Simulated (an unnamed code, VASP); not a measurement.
ScSi3C4: VASP beside the unnamed code

INCAR

```
PREC = Accurate
ENCUT = 600
EDIFF = 1E-6
ISMEAR = 0
SIGMA = 0.1
LREAL = False
LASPH = True
NELM = 60
ALGO = Normal
ISIF = 3
LWAVE = False
LCHARG = False
GGA = PE
IBRION = 2
NSW = 90
EDIFFG = -0.04
```

File KPOINTS:

```
regular mesh
0
Gamma
  4 4 4
```

File POSCAR:

```
ScSi3C4
1.0
    4.9162843600      0.0000000000      0.0000000000
    0.0000000000      4.9162843600      0.0000000000
    0.0000000000      0.0000000000      4.9162843600
Sc Si C
1 3 4
Direct
    0.0000000000      0.0000000000      0.0000000000
    0.0000000000      0.5000000000      0.5000000000
    0.5000000000      0.0000000000      0.5000000000
    0.5000000000      0.5000000000      0.0000000000
    0.2626802000      0.2626802000      0.2626802000
    0.7373198000      0.7373198000      0.2626802000
    0.2626802000      0.7373198000      0.7373198000
    0.7373198000      0.2626802000      0.7373198000
```

Input for the unnamed code:

```yaml
crystal:
  lattice:
    - [4.91628436, 0.0, 0.0]
    - [0.0, 4.91628436, 0.0]
    - [0.0, 0.0, 4.91628436]
  atoms:
    - { symbol: Sc, position: [0.0, 0.0, 0.0] }
    - { symbol: Si, position: [0.0, 0.5, 0.5] }
    - { symbol: Si, position: [0.5, 0.0, 0.5] }
    - { symbol: Si, position: [0.5, 0.5, 0.0] }
    - { symbol: C, position: [0.2626802, 0.2626802, 0.2626802] }
    - { symbol: C, position: [0.7373198, 0.7373198, 0.2626802] }
    - { symbol: C, position: [0.2626802, 0.7373198, 0.7373198] }
    - { symbol: C, position: [0.7373198, 0.2626802, 0.7373198] }
basis:
  ecutwfc: 420
kpoints:
  mp_grid: { grid: [4, 4, 4] }
hamiltonian:
  xc: pbe
scf:
  occupations: { method: gaussian, width: 0.1 }
  lower_state_search: "off"
output:
  forces: true
  stress: true
  eigenvalues: true
relax:
  adjacent_minimum: "off"
  f_tol: 0.04
  max_steps: 70
  cell: { stress_tol: 0.4 }
```

Change from the starting cell: species swapped into the Zn3CdS4 type (P-43m, No. 215).

Alike in both runs: task relaxation of cell and atoms; functional PBE; k mesh 4 × 4 × 4; occupations gaussian, width 0.1 eV; no spin polarisation.

|  | VASP | unnamed code |
| --- | --- | --- |
| version | VASP 6.6.1 | unnamed code |
| potentials or method | VASP PAW PBE potentials, release 64 (Sc_sv, Si, C) | scalar-relativistic, plane waves, PAW |
| plane-wave cutoff (eV) | 600 | 420 |
| valence electrons in the cell | 39 | 39 |

|  | VASP | unnamed code | unnamed code less VASP |
| --- | --- | --- | --- |
| gap on the k mesh at the Fermi level, each at its own relaxed structure (eV) | none | none | - |
| relaxed volume (Å³/atom) | 11.73 | 11.74 | +0.008 |
| relaxed length of the cell vector where the two differ most in proportion (Å) | 4.545 | 4.546 | +0.0010 |

A gap of «none» marks a metal or a gap that the smearing closes.

Noted on VASP's run: the volume moved by over 15 %.

Cost of the runs:

- unnamed code: 18 s of wall time on 1 thread of an Arm Neoverse V2, started by `dft run input.yaml --threads 1 --pin off --max-ram 2048MiB --backend cpu --events-out ev --progress --plain --runs-dir out`.

Each run was timed once on a shared host, so it is rough. The unnamed code's time covers its whole relaxation, of 6 steps. The unnamed code was a development build.
